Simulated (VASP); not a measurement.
Wanted: the native input for a VASP 6.6.1 run.

| Item | Value |
| --- | --- |
| Task | relaxation of cell and atoms |
| Functional | PBE |
| Potentials or basis | VASP PAW PBE potentials, release 64 (Nb_sv, I) |
| Cutoff | 500 eV |
| k mesh | 5 × 5 × 5 |
| Occupations | fermi-dirac, width 0.0149 eV |
| Spin | no spin polarisation |
| Dipole correction | no |
| Further INCAR settings | ALGO = Normal; EDIFF = 1e-07; IBRION = 2; EDIFFG = -0.01; NSW = 60; ISIF = 3 |

The structure of NbI lies in POSCAR:

```
NbI
1.0
    0.0000000000      3.1029240000      3.1029240000
    3.1029240000      0.0000000000      3.1029240000
    3.1029240000      3.1029240000      0.0000000000
Nb I
1 1
Direct
    0.0000000000      0.0000000000      0.0000000000
    0.5000000000      0.5000000000      0.5000000000
```

The input as run:

INCAR

```
SYSTEM = NbI
PREC = Accurate
ENCUT = 500
EDIFF = 1E-7
ISMEAR = -1
SIGMA = 0.0149
LREAL = .False.
LASPH = .True.
NELM = 120
ALGO = Normal
ISIF = 3
LWAVE = .False.
LCHARG = .False.
GGA = PE
IBRION = 2
NSW = 60
EDIFFG = -0.01
GGA_COMPAT = .False.
NELMIN = 4
```

KPOINTS

```
regular mesh
0
Gamma
  5 5 5
  0 0 0
```

Potentials or basis: VASP PAW PBE potentials, release 64 (Nb_sv, I).

The run is started by

```bash
$ cat potpaw_PBE.64/Nb_sv/POTCAR potpaw_PBE.64/I/POTCAR > POTCAR
$ mpirun -np 1 vasp_std > vasp.out
```

It gave:

```yaml
Relaxed_volume: 23.87 Å³/atom
Relaxed_cell: a = 4.072 Å, b = 4.072 Å, c = 4.072 Å, α = 60.00°, β = 60.00°, γ = 60.00°
Space_group_after_relaxing_to_0.1_Å: Fm-3m (No. 225)
Energy_gained_by_relaxing: 235.1 meV/atom
Ionic_steps: 6
Pressure_after_relaxing: 0.0 GPa
Band_gap_on_the_k_mesh: zero (bands 10 and 11 overlap by 2.01 eV)
```

Caveat: the volume moved by over 15 % at a fixed basis, so the end points are rough; spin-orbit coupling is left out, which moves the levels of the heavy elements.

Run time: 58 s on 1 thread of Intel(R) Xeon(R) Processor (Emerald Rapids), on a shared host, peak memory 0.19 GiB.
